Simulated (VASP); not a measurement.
# LaFeO2 (P1) in VASP: single point with r2SCAN

Aim: the single point of LaFeO2 with r2SCAN.

Program: VASP 6.6.1. These are calculated values, not measurements. Logs are shortened: lines on timing, memory, paths and dates and some standing lists are left out, and cuts for length are marked.

### 1 The cell of the first run

The typed cell holds 4 atoms: a = 4.084 Å, b = 4.063 Å, c = 3.533 Å, α = 89.62°, β = 89.70°, γ = 90.33°.

### 2 Single point, r2SCAN

Contents of POSCAR:

```
LaFeO2
1.0
    4.0840360000     -0.0116550000      0.0106190000
   -0.0116550000      4.0627950000      0.0134520000
    0.0092450000      0.0117120000      3.5327050000
La Fe O
1 1 2
Direct
    0.4922570000      0.4645650000      0.5532900000
    0.0021420000      0.9814860000      0.0503520000
    0.5274450000      0.9779630000      0.9844520000
    0.0456950000      0.4771110000      0.0256460000
```

Contents of INCAR.step1:

```
PREC = Accurate ; ENCUT = 660
ISMEAR = -1 ; SIGMA = 0.1
LREAL = F ; LASPH = T
NELM = 200 ; NBANDS = 28
GGA = PE ; ALGO = Normal
EDIFF = 1E-5 ; LWAVE = T
LCHARG = F ; GGA_COMPAT = F
LMAXMIX = 6
```

Contents of INCAR.step2:

```
PREC = Accurate ; ENCUT = 660
EDIFF = 1E-6 ; ISMEAR = -1
SIGMA = 0.1 ; LREAL = F
LASPH = T ; NELM = 200
ALGO = Normal ; ISIF = 2
LWAVE = F ; LCHARG = T
METAGGA = R2SCAN ; LMIXTAU = T
LELF = T ; LVHAR = T
NBANDS = 28 ; ISTART = 1
GGA_COMPAT = F ; LMAXMIX = 6
```

Contents of KPOINTS:

```
Automatic mesh
0
Gamma
  5 5 5
  0 0.5 0.5
```

Potentials or basis: VASP PAW PBE potentials, release 64 (La, Fe_sv, O).

Command:

```bash
> cat potpaw_PBE.64/La/POTCAR potpaw_PBE.64/Fe_sv/POTCAR potpaw_PBE.64/O/POTCAR > POTCAR
> cp INCAR.step1 INCAR
> mpirun -np 1 vasp_std > vasp.out
> cp INCAR.step2 INCAR
> mpirun -np 1 vasp_std > vasp.out
```

OUTCAR:

```text
PREC = Accurate
   ENCUT = 660
   EDIFF = 1E-6
   ISMEAR = -1
   LREAL = F
   LASPH = T
   NELM = 200
   ISIF = 2
   METAGGA = R2SCAN
   ISTART = 1

 ion  position               nearest neighbor table
   1  0.492  0.465  0.553-   4 2.47   3 2.49   3 2.59   4 2.62   4 2.82
   2  0.002  0.981  0.050-   3 1.95   4 2.02   4 2.06   3 2.16
   3  0.527  0.978  0.984-   2 1.95   2 2.16   1 2.49   1 2.59
   4  0.046  0.477  0.026-   2 2.02   2 2.06   1 2.47   1 2.62   1 2.82

  LATTYP: Found a triclinic cell.
 ALAT       =     5.3860521258
 B/A-ratio  =     0.7582671575
 C/A-ratio  =     1.0028791304
 COS(alpha) =     0.0008918392
 COS(beta)  =     0.4329173557
 COS(gamma) =     0.7548514999

  Lattice vectors:

 A1 = (   4.0747910000,  -0.0233670000,  -3.5220860000)
 A2 = (   4.0840360000,  -0.0116550000,   0.0106190000)
 A3 = (   0.0024100000,  -4.0745070000,  -3.5461570000)

Analysis of symmetry for initial positions (statically):
=====================================================================
 Subroutine PRICEL returns:
 Original cell was already a primitive cell.

 Routine SETGRP: Setting up the symmetry group for a
 triclinic supercell.

 Subroutine GETGRP returns: Found  1 space group operations
 (whereof  1 operations were pure point group operations)
 out of a pool of  2 trial point group operations.

The static configuration has the point symmetry C_1 .

Analysis of symmetry for dynamics (positions and initial velocities):
=====================================================================
 Subroutine PRICEL returns:
 Original cell was already a primitive cell.

 Routine SETGRP: Setting up the symmetry group for a
 triclinic supercell.

 Subroutine GETGRP returns: Found  1 space group operations
 (whereof  1 operations were pure point group operations)
 out of a pool of  2 trial point group operations.

The dynamic configuration has the point symmetry C_1 .

 Subroutine INISYM returns: Found  1 space group operations
 (whereof  1 operations are pure point group operations),
 and found     1 'primitive' translations

----------------------------------------------------------------------------------------

                                     Primitive cell
[... 90 lines left out ...]
   LNONCOLLINEAR =      F non collinear calculations
   LSORBIT =      F    spin-orbit coupling
   LASPH  =      T    aspherical Exc in radial PAW
   ENCUT  =  660.0 eV  48.51 Ry    6.96 a.u.   8.56  8.51  7.40*2*pi/ulx,y,z
   NELM   =    200;   NELMIN=  2; NELMDL=  0     # of ELM steps
   EDIFF  = 0.1E-05   stopping-criterion for ELM
   LREAL  =      F    real-space projection
   EDIFFG = 0.1E-04   stopping-criterion for IOM
   NSW    =      0    number of steps for IOM
   IBRION =     -1    ionic relax: 0-MD 1-quasi-New 2-CG
   NFREE  =      0    steps in history (QN), initial steepest desc. (CG)
   ISIF   =      2    stress and relaxation
   ISYM   =      2    0-nonsym 1-usesym 2-fastsym
   POTIM  = 0.5000    time-step for ionic-motion
   TEBEG  =    0.0;   TEEND  =   0.0 temperature during run
   PSTRESS=    0.0 pullay stress
   NELECT =      39.0000    total number of electrons
   NUPDOWN=      -1.0000    fix difference up-down
   EMIN   =  10.00;   EMAX   =-10.00  energy-range for DOS
   EFERMI =   0.00;   METHOD = LEGACY
   ISMEAR =    -1;   SIGMA  =   0.10  broadening in eV -4-tet -1-fermi 0-gaus
   EFERMI_NEDOS =   21; number of points for ismear=-14 and -15
   IALGO  =     38    algorithm
   IMIX   =      4    mixing-type and parameters
     AMIX     =   0.40;   BMIX     =  1.00
     AMIX_MAG =   1.60;   BMIX_MAG =  1.00
  volume/ion in A,a.u.               =      14.65        98.89
  Fermi-wavevector in a.u.,A,eV,Ry     =   1.429199  2.700795 27.791412  2.042611
  Thomas-Fermi vector in A             =   2.549179
   LORBIT       =      0    0 simple, 1 ext, 2 COOP (PROOUT), +10 PAW based schemes
   METAGGA = R2SCAN    functional components
   LHFCALC =     F    Hartree Fock is set to
   AEXX    =    0.0000 exact exchange contribution
   IVDW    =     0    specifies the selected vdW correction
   LEPSILON=     F    determine dielectric tensor
   LRPA    =     F    only Hartree local field effects (RPA)
 non-spin polarized calculation
  energy-cutoff  :      660.00
  volume of cell :       58.62
 maximum number of plane-waves:      2272
 NGX is ok and might be reduce to    36
   NGX = 17   NGY = 17   NGZ = 15

 number of electron      39.0000009 magnetization

 Free energy of the ion-electron system (eV)
  ---------------------------------------------------
  ext. energy  EPLUGINS =         0.00000000
  ---------------------------------------------------
  free energy    TOTEN  =       -64.37876664 eV

  energy without entropy =      -64.24984209  energy(sigma->0) =      -64.31430436

 E-fermi :   8.6072     XC(G=0): -11.7670

 val. band max:        8.5894821076   @ k =   0.2000   0.5000   0.5000
 cond. band min:       8.6108565370   @ k =   0.2000   0.5000   0.3000
 fundamental gap:      0.0213744294
 Fermi energy:         8.6071562142

 k-point     1 :       0.0000    0.1000    0.1000
  band No.  band energies     occupation
      1     -81.0742      2.00000
      2     -45.9842      2.00000
      3     -45.9388      2.00000
      4     -45.6577      2.00000
      5     -25.2503      2.00000
      6     -11.8349      2.00000
[... 733 lines left out ...]
     27      11.4847      0.00000
     28      11.5054      0.00000

 [... further k-points ...]

------------------------ aborting loop because EDIFF is reached ----------------------------------------

  FORCE on cell =-STRESS in cart. coord.  units (eV):
  Direction    XX          YY          ZZ          XY          YZ          ZX
  --------------------------------------------------------------------------------------
  -------------------------------------------------------------------------------------
  Total       -6.8069848     -7.9774437     -3.9931763      0.2145268     -0.2642306     -0.2151128
  in kB     -186.0607714   -218.0538645   -109.1486879      5.8638330     -7.2224278     -5.8798506
  external PRESSURE =    -171.0877746 kB  Pullay stress =       0.0000000 kB

 VOLUME and BASIS-vectors are now :
 -----------------------------------------------------------------------------
  energy-cutoff  :      660.00
  volume of cell :       58.62
      direct lattice vectors                 reciprocal lattice vectors
     4.084036000 -0.011655000  0.010619000     0.244859507  0.000704561 -0.000643127
    -0.011655000  4.062795000  0.013452000     0.000704562  0.246140702 -0.000817876
     0.009245000  0.011712000  3.532705000    -0.000738709 -0.000939384  0.283074254

 POSITION                                       TOTAL-FORCE (eV/Angst)
 -----------------------------------------------------------------------------------
      2.01010      1.88818      1.96609         0.214692      0.177268     -0.328139
     -0.00223      3.98814      0.19110         0.775468     -0.193504     -0.689616
      2.15181      3.97865      3.49653        -0.510347     -0.020343      0.624016
      0.18130      1.93817      0.09750        -0.479813      0.036580      0.393739
 -----------------------------------------------------------------------------------
    total drift:                               -0.070744      0.055923     -0.001958

  FREE ENERGIE OF THE ION-ELECTRON SYSTEM (eV)
  ---------------------------------------------------
  free  energy   TOTEN  =       -64.3787666398 eV

  energy  without entropy=      -64.2498420854  energy(sigma->0) =      -64.31430436
```

OUTCAR.step1:

```text
PREC = Accurate
   ENCUT = 660
   ISMEAR = -1
   LREAL = F
   LASPH = T
[... 976 lines left out ...]
      2.01010      1.88818      1.96609         0.186751      0.181988     -0.334619
     -0.00223      3.98814      0.19110         0.594146     -0.200327     -0.520304
      2.15181      3.97865      3.49653        -0.416950     -0.020768      0.492096
      0.18130      1.93817      0.09750        -0.363947      0.039107      0.362827
 -----------------------------------------------------------------------------------
    total drift:                                0.000654     -0.000253     -0.000340

  FREE ENERGIE OF THE ION-ELECTRON SYSTEM (eV)
  ---------------------------------------------------
  free  energy   TOTEN  =       -30.8969838526 eV

  energy  without entropy=      -30.7287488939  energy(sigma->0) =      -30.81286637
```

It took 15 min on 1 thread of Intel Xeon 6975P-C (Granite Rapids), shared host; peak memory 0.32 GiB.

What came out:

```yaml
Free_energy: -64.3788 eV
Pressure: -17.1 GPa
Largest_force: 1.056 eV/Å
Band_gap_on_the_k_mesh: zero (an odd number of electrons rules out a gap without spin polarisation)
```

Forces on the atoms (eV/Å):
```
La   0.215  0.177 -0.328
Fe   0.775 -0.194 -0.690
O   -0.510 -0.020  0.624
O   -0.480  0.037  0.394
```

Stress tensor (GPa, compression positive):
```
-18.61   0.59  -0.59
  0.59 -21.81  -0.72
 -0.59  -0.72 -10.91
```

Levels at points of the mesh, in eV from the Fermi level:
```csv
k point,band 18,band 19,band 20,band 21,band 22,band 23
"(0.00, 0.50, 0.50)",-0.37,-0.03,0.42,1.42,1.70,2.41
```

Caveat: the cell stands under tension; the PAW data sets were made with another functional, which shifts forces and pressure a little; spin-orbit coupling is left out, which moves the levels of the heavy elements; an odd number of electrons without spin polarisation forces a metal; a magnetic or distorted state may lie lower; the run has no spin polarisation; semilocal functionals often make such compounds metallic where correlation or magnetic order opens a gap, which also shifts bond lengths. Spin polarisation is off, so any magnetic state and its effect on volume and gap are missing.
